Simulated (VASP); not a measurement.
# LaTa2GeN3 (P-6m2) in VASP: single point with PBE

Aim: the single point of LaTa2GeN3 with PBE.

All numbers are computed with VASP 6.6.1; they aren't measurements. Logs are shortened: lines on timing, memory, paths and dates and some standing lists are left out, and cuts for length are marked.

**1. The cell of the first run**

Symmetry: P-6m2, No. 187, hexagonal system. Conventional cell: a = 4.559 Å, b = 4.559 Å, c = 7.852 Å, α = 90.00°, β = 90.00°, γ = 120.00°. Within 3.5 Å of La (site symmetry -6m2) lie 3 Ta at 2.63 Å and 9 N at 2.63 to 3.27 Å. Within 2.7 Å of Ta (site symmetry -6m2) lie 5 N at 1.94 to 2.63 Å and 3 La at 2.63 Å. Ta (site symmetry -6m2) has 3 Ge at 2.63 Å and 6 N at 3.30 Å within 3.5 Å. Within 2.7 Å of Ge (site symmetry -6m2) lie 2 N at 1.99 Å and 3 Ta at 2.63 Å. N (site symmetry -6m2) has 3 La at 2.63 Å and 3 Ta at 2.63 Å and 6 N at 3.27 Å within 3.5 Å. Within 2.6 Å of N (site symmetry 3m) lie 1 Ta at 1.94 Å and 1 Ge at 1.99 Å.

The cell was generated, and may not be a known phase.

**2. Single point, PBE**

File INCAR:

```
PREC = Accurate ; ENCUT = 600
EDIFF = 1E-6 ; ISMEAR = 0
SIGMA = 0.15 ; LREAL = False
LASPH = True ; NELM = 200
ALGO = Normal ; ISIF = 2
LWAVE = False ; LCHARG = False
GGA = PE ; NBANDS = 40
GGA_COMPAT = False ; LMAXMIX = 6
```

File KPOINTS:

```
Automatic mesh
0
Gamma
  3 3 2
```

File POSCAR:

```
LaTa2GeN3
1.0
    4.5593640822     -0.0000000031      0.0000000000
   -2.2796820385      3.9485251219      0.0000000000
    0.0000000000      0.0000000000      7.8518533281
La Ta Ge N
1 2 1 3
Direct
    0.6666666667      0.3333333333      0.0000000000
    0.3333333333      0.6666666667      0.0000000000
    0.6666666667      0.3333333333      0.5000000000
    0.3333333333      0.6666666667      0.5000000000
    0.0000000000      0.0000000000      0.0000000000
    0.3333333333      0.6666666667      0.2465886678
    0.3333333333      0.6666666667      0.7534113322
```

Potentials or basis: VASP PAW PBE potentials, release 64 (La, Ta_pv, Ge_d, N).

Started as:

```bash
$ cat potpaw_PBE.64/La/POTCAR potpaw_PBE.64/Ta_pv/POTCAR potpaw_PBE.64/Ge_d/POTCAR potpaw_PBE.64/N/POTCAR > POTCAR
$ mpirun -np 1 vasp_std > vasp.out
```

OUTCAR:

```text
PREC = Accurate
   ENCUT = 600
   EDIFF = 1E-6
   ISMEAR = 0
   LREAL = False
   LASPH = True
   NELM = 200
   ISIF = 2
   GGA = PE

 ion  position               nearest neighbor table
   1  0.667  0.333  0.000-   2 2.63   5 2.63   2 2.63   5 2.63   5 2.63   2 2.63
   2  0.333  0.667  0.000-   6 1.94   7 1.94   1 2.63   5 2.63   1 2.63   5 2.63   5 2.63   1 2.63

   3  0.667  0.333  0.500-   4 2.63   4 2.63   4 2.63
   4  0.333  0.667  0.500-   6 1.99   7 1.99   3 2.63   3 2.63   3 2.63
   5  0.000  0.000  0.000-   1 2.63   2 2.63   1 2.63   2 2.63   1 2.63   2 2.63
   6  0.333  0.667  0.247-   2 1.94   4 1.99
   7  0.333  0.667  0.753-   2 1.94   4 1.99

  LATTYP: Found a hexagonal cell.
 ALAT       =     4.5593640822
 C/A-ratio  =     1.7221378215

  Lattice vectors:

 A1 = (   4.5593640822,  -0.0000000031,   0.0000000000)
 A2 = (  -2.2796820385,   3.9485251219,   0.0000000000)
 A3 = (   0.0000000000,   0.0000000000,   7.8518533281)

Analysis of symmetry for initial positions (statically):
=====================================================================
 Subroutine PRICEL returns:
 Original cell was already a primitive cell.

 Routine SETGRP: Setting up the symmetry group for a
 hexagonal supercell.

 Subroutine GETGRP returns: Found 12 space group operations
 (whereof 12 operations were pure point group operations)
 out of a pool of 24 trial point group operations.

The static configuration has the point symmetry D_3h.

Analysis of symmetry for dynamics (positions and initial velocities):
=====================================================================
 Subroutine PRICEL returns:
 Original cell was already a primitive cell.

 Routine SETGRP: Setting up the symmetry group for a
 hexagonal supercell.

 Subroutine GETGRP returns: Found 12 space group operations
 (whereof 12 operations were pure point group operations)
 out of a pool of 24 trial point group operations.

The dynamic configuration has the point symmetry D_3h.

 Subroutine INISYM returns: Found 12 space group operations
 (whereof 12 operations are pure point group operations),
 and found     1 'primitive' translations

----------------------------------------------------------------------------------------

                                     Primitive cell

  volume of cell :     141.3551

  direct lattice vectors                    reciprocal lattice vectors
     4.559364082 -0.000000003  0.000000000     0.219328832  0.126629560  0.000000000
    -2.279682038  3.948525122  0.000000000     0.000000000  0.253259121  0.000000000
     0.000000000  0.000000000  7.851853328     0.000000000  0.000000000  0.127358467

  length of vectors
     4.559364082  4.559364082  7.851853328     0.253259121  0.253259121  0.127358467

  position of ions in fractional coordinates (direct lattice)
     0.666666667  0.333333333  0.000000000
     0.333333333  0.666666667  0.000000000
     0.666666667  0.333333333  0.500000000
     0.333333333  0.666666667  0.500000000
     0.000000000  0.000000000  0.000000000
     0.333333333  0.666666667  0.246588668
     0.333333333  0.666666667  0.753411332

  ion indices of the primitive-cell ions
   primitive index   ion index
                 1           1
                 2           2
                 3           3
                 4           4
                 5           5
                 6           6
                 7           7

----------------------------------------------------------------------------------------

 KPOINTS: Automatic mesh

Automatic generation of k-mesh.
 Grid dimensions read from file:
 generate k-points for:    3    3    2

 Generating k-lattice:

  Cartesian coordinates                     Fractional coordinates (reciprocal lattice)
     0.073109611  0.042209853  0.000000000     0.333333333  0.000000000  0.000000000
     0.000000000  0.084419707  0.000000000    -0.000000000  0.333333333  0.000000000
     0.000000000  0.000000000  0.063679233     0.000000000  0.000000000  0.500000000

  Length of vectors
     0.084419707  0.084419707  0.063679233

  Shift w.r.t. Gamma in fractional coordinates (k-lattice)
     0.000000000  0.000000000  0.000000000

 Subroutine IBZKPT returns following result:
 ===========================================

 Found      6 irreducible k-points:

 Following reciprocal coordinates:
            Coordinates               Weight
  0.000000  0.000000  0.000000      1.000000
  0.333333  0.000000  0.000000      6.000000
  0.333333  0.333333  0.000000      2.000000
  0.000000  0.000000  0.500000      1.000000
  0.333333  0.000000  0.500000      6.000000
  0.333333  0.333333  0.500000      2.000000
   k-points           NKPTS =      6   k-points in BZ     NKDIM =      6   number of bands    NBANDS=     40
   number of dos      NEDOS =    301   number of ions     NIONS =      7
   total plane-waves  NPLWV =  82944
   dimension x,y,z NGX =    36 NGY =   36 NGZ =   64
   dimension x,y,z NGXF=    72 NGYF=   72 NGZF=  128
   ions per type =               1   2   1   3
   NGX,Y,Z   is equivalent  to a cutoff of  13.13, 13.13, 13.55 a.u.
   NGXF,Y,Z  is equivalent  to a cutoff of  26.25, 26.25, 27.10 a.u.
 SYSTEM =  unknown system
   PREC   = accura    normal or accurate (medium, high low for compatibility)
   ISTART =      0    job   : 0-new  1-cont  2-samecut
   ICHARG =      2    charge: 1-file 2-atom 10-const
   ISPIN  =      1    spin polarized calculation?
   LNONCOLLINEAR =      F non collinear calculations
   LSORBIT =      F    spin-orbit coupling
   LASPH  =      T    aspherical Exc in radial PAW
   ENCUT  =  600.0 eV  44.10 Ry    6.64 a.u.   9.11  9.11 15.68*2*pi/ulx,y,z
   NELM   =    200;   NELMIN=  2; NELMDL= -5     # of ELM steps
   EDIFF  = 0.1E-05   stopping-criterion for ELM
   LREAL  =      F    real-space projection
   EDIFFG = 0.1E-04   stopping-criterion for IOM
   NSW    =      0    number of steps for IOM
   IBRION =     -1    ionic relax: 0-MD 1-quasi-New 2-CG
   NFREE  =      0    steps in history (QN), initial steepest desc. (CG)
   ISIF   =      2    stress and relaxation
   ISYM   =      2    0-nonsym 1-usesym 2-fastsym
   POTIM  = 0.5000    time-step for ionic-motion
   TEBEG  =    0.0;   TEEND  =   0.0 temperature during run
   PSTRESS=    0.0 pullay stress
   NELECT =      62.0000    total number of electrons
   NUPDOWN=      -1.0000    fix difference up-down
   EMIN   =  10.00;   EMAX   =-10.00  energy-range for DOS
   EFERMI =   0.00;   METHOD = LEGACY
   ISMEAR =     0;   SIGMA  =   0.15  broadening in eV -4-tet -1-fermi 0-gaus
   EFERMI_NEDOS =   21; number of points for ismear=-14 and -15
   IALGO  =     38    algorithm
   IMIX   =      4    mixing-type and parameters
     AMIX     =   0.40;   BMIX     =  1.00
     AMIX_MAG =   1.60;   BMIX_MAG =  1.00
  volume/ion in A,a.u.               =      20.19       136.27
  Fermi-wavevector in a.u.,A,eV,Ry     =   1.243851  2.350537 21.050454  1.547165
  Thomas-Fermi vector in A             =   2.378143
   LORBIT       =      0    0 simple, 1 ext, 2 COOP (PROOUT), +10 PAW based schemes
   GGA     = PE    functional components
   LHFCALC =     F    Hartree Fock is set to
   AEXX    =    0.0000 exact exchange contribution
   IVDW    =     0    specifies the selected vdW correction
   LEPSILON=     F    determine dielectric tensor
   LRPA    =     F    only Hartree local field effects (RPA)
 non-spin polarized calculation
 Gauss-broadening in eV      SIGMA  =   0.15
  energy-cutoff  :      600.00
  volume of cell :      141.36
 maximum number of plane-waves:      4734
   NGX = 19   NGY = 19   NGZ = 31

 number of electron      62.0000018 magnetization

 Free energy of the ion-electron system (eV)
  ---------------------------------------------------
  ext. energy  EPLUGINS =         0.00000000
  ---------------------------------------------------
  free energy    TOTEN  =       -48.70019711 eV

  energy without entropy =      -48.58171716  energy(sigma->0) =      -48.64095713

 E-fermi :   4.1768     XC(G=0):  -9.8594

 val. band max:        4.1730642948   @ k =   0.3333   0.3333   0.5000
 cond. band min:       4.1987726690   @ k =   0.3333   0.3333   0.0000
 fundamental gap:      0.0257083742
 Fermi energy:         4.1768387063

 k-point     1 :       0.0000    0.0000    0.0000
  band No.  band energies     occupation
      1     -31.3814      2.00000
      2     -31.0223      2.00000
      3     -31.0223      2.00000
      4     -30.7735      2.00000
      5     -30.7735      2.00000
      6     -30.4989      2.00000
[... 32 lines left out ...]
     39       6.8043      0.00000
     40       6.8869      0.00000

 k-point     2 :       0.3333    0.0000    0.0000
  band No.  band energies     occupation
      1     -31.3811      2.00000
      2     -31.0274      2.00000
      3     -31.0228      2.00000
      4     -30.9341      2.00000
      5     -30.7808      2.00000
      6     -30.4973      2.00000
[... 32 lines left out ...]
     39       6.4229      0.00000
     40       6.8642      0.00000

 k-point     3 :       0.3333    0.3333    0.0000
  band No.  band energies     occupation
      1     -31.3809      2.00000
      2     -31.0280      2.00000
      3     -31.0251      2.00000
      4     -30.9982      2.00000
      5     -30.7928      2.00000
      6     -30.4966      2.00000
[... 32 lines left out ...]
     39       6.1866      0.00000
     40       6.6396      0.00000

 k-point     4 :       0.0000    0.0000    0.5000
  band No.  band energies     occupation
      1     -31.3814      2.00000
      2     -31.0223      2.00000
      3     -31.0223      2.00000
      4     -30.7735      2.00000
      5     -30.7735      2.00000
      6     -30.4989      2.00000
[... 32 lines left out ...]
     39       6.4147      0.00000
     40       7.0100      0.00000

 k-point     5 :       0.3333    0.0000    0.5000
  band No.  band energies     occupation
      1     -31.3811      2.00000
      2     -31.0274      2.00000
      3     -31.0228      2.00000
      4     -30.9340      2.00000
      5     -30.7808      2.00000
      6     -30.4973      2.00000
[... 32 lines left out ...]
     39       6.6350      0.00000
     40       6.7788      0.00000

 k-point     6 :       0.3333    0.3333    0.5000
  band No.  band energies     occupation
      1     -31.3810      2.00000
      2     -31.0280      2.00000
      3     -31.0251      2.00000
      4     -30.9981      2.00000
      5     -30.7928      2.00000
      6     -30.4965      2.00000
[... 32 lines left out ...]
     39       6.7245      0.00000
     40       6.8663      0.00000

------------------------ aborting loop because EDIFF is reached ----------------------------------------

  FORCE on cell =-STRESS in cart. coord.  units (eV):
  Direction    XX          YY          ZZ          XY          YZ          ZX
  --------------------------------------------------------------------------------------
  -------------------------------------------------------------------------------------
  Total        0.4616892      0.4616892      0.0369816     -0.0000000      0.0000000     -0.0000000
  in kB        5.2329788      5.2329788      0.4191644     -0.0000000      0.0000000     -0.0000000
  external PRESSURE =       3.6283740 kB  Pullay stress =       0.0000000 kB

 VOLUME and BASIS-vectors are now :
 -----------------------------------------------------------------------------
  energy-cutoff  :      600.00
  volume of cell :      141.36
      direct lattice vectors                 reciprocal lattice vectors
     4.559364082 -0.000000003  0.000000000     0.219328832  0.126629560  0.000000000
    -2.279682038  3.948525122  0.000000000     0.000000000  0.253259121  0.000000000
     0.000000000  0.000000000  7.851853328     0.000000000  0.000000000  0.127358467

 POSITION                                       TOTAL-FORCE (eV/Angst)
 -----------------------------------------------------------------------------------
      2.27968      1.31618      0.00000        -0.000000      0.000000      0.000000
      0.00000      2.63235      0.00000         0.000000      0.000000      0.000000
      2.27968      1.31618      3.92593         0.000000     -0.000000      0.000000
      0.00000      2.63235      3.92593         0.000000     -0.000000      0.000000
      0.00000      0.00000      0.00000        -0.000000     -0.000000      0.000000
      0.00000      2.63235      1.93618         0.000000      0.000000      0.109000
      0.00000      2.63235      5.91568         0.000000     -0.000000     -0.109000
 -----------------------------------------------------------------------------------
    total drift:                               -0.000000      0.000000      0.000000

  FREE ENERGIE OF THE ION-ELECTRON SYSTEM (eV)
  ---------------------------------------------------
  free  energy   TOTEN  =       -48.7001971055 eV

  energy  without entropy=      -48.5817171587  energy(sigma->0) =      -48.64095713
```

It took 2.1 min on 1 thread of Intel Xeon 8481C, shared host; peak memory 0.3 GiB.

What came out:

| Quantity | Value |
| --- | --- |
| Free energy | -48.7002 eV |
| Pressure | 0.4 GPa |
| Largest force | 0.109 eV/Å |
| Band gap on the k mesh | zero (bands 31 and 32 overlap by 0.23 eV) |

Forces in eV/Å, atoms in the order of the input:
```
La   0.000  0.000  0.000
Ta   0.000  0.000  0.000
Ta   0.000  0.000  0.000
Ge   0.000  0.000  0.000
N    0.000  0.000  0.000
N    0.000  0.000  0.109
N    0.000  0.000 -0.109
```

Caveat: the k points lie up to 0.53 Å⁻¹ apart; spin-orbit coupling is left out, which moves the levels of the heavy elements.

The gap in the log of VASP goes by the Fermi energy; the results here count the filled bands.